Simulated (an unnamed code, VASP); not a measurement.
HfO2 in VASP and in the unnamed code

```xyz
12
Lattice="5.1573 0.0000 -0.0019 0.0000 5.2165 0.0000 -0.8890 0.0000 5.2687" Properties=species:S:1:pos:R:3 pbc="T T T"
Hf    0.7930    2.3862    3.7306
Hf    3.0307    4.9945    4.1704
Hf    3.4752    2.8302    1.5361
Hf    1.2375    0.2220    1.0963
O     1.4450    3.8729    5.1496
O     2.3788    1.2646    2.7514
O     2.8233    1.3436    0.1171
O     1.8895    3.9519    2.5153
O     0.0429    1.7245    1.8261
O     4.6699    4.3327    0.8063
O     4.2254    3.4920    3.4407
O    -0.4016    0.8838    4.4604
```

Alike in both runs: functional PBE; k mesh 4 × 4 × 4; occupations gaussian, width 0.1 eV; no spin polarisation.

The unnamed code relaxed the structure, and its values are those at the end. VASP's run is a single point on that final structure, the one shown.

```csv
,VASP,unnamed code
version,VASP 6.6.1,unnamed code
potentials or method,"VASP PAW PBE potentials, release 64 (Hf_pv, O)","scalar-relativistic, plane waves, PAW"
plane-wave cutoff (eV),520,420
valence electrons in the cell,88,152
```

The unnamed code gave:

- gap on the k mesh at the Fermi level (eV): 4.03
- least direct gap on the mesh (eV): 4.12
- pressure (GPa): 0.1
- rms of the force components (eV/Å): 0.009

Question: Which values does VASP return?

Answer: gap on the k mesh at the Fermi level (eV): 3.99; least direct gap on the mesh (eV): 4.07; pressure (GPa): -2.9; rms of the force components (eV/Å): 0.038.

VASP's potentials hold 88 valence electrons a cell and the unnamed code's 152, so a difference there can come from the potentials and not from the codes.

Neither program's run includes spin-orbit coupling.

Run times:

|  | VASP | unnamed code |
| --- | --- | --- |
| wall time | not given | 26 s |
| run on | 1 core | 8 threads |
| processor | Intel Xeon Platinum 8259CL (Skylake/Cascade Lake) | Arm Neoverse V2 |
| launch command | `mpirun -np 1 vasp_std > vasp.out` | `dft run input.yaml --threads 8 --pin off --max-ram 16384MiB --backend cpu --events-out ev --progress --plain --runs-dir out` |

Each run was timed once on a shared host, so it is rough. The unnamed code's time covers its whole relaxation, of 7 steps. The unnamed code was a development build. These times show the scale of the cost.
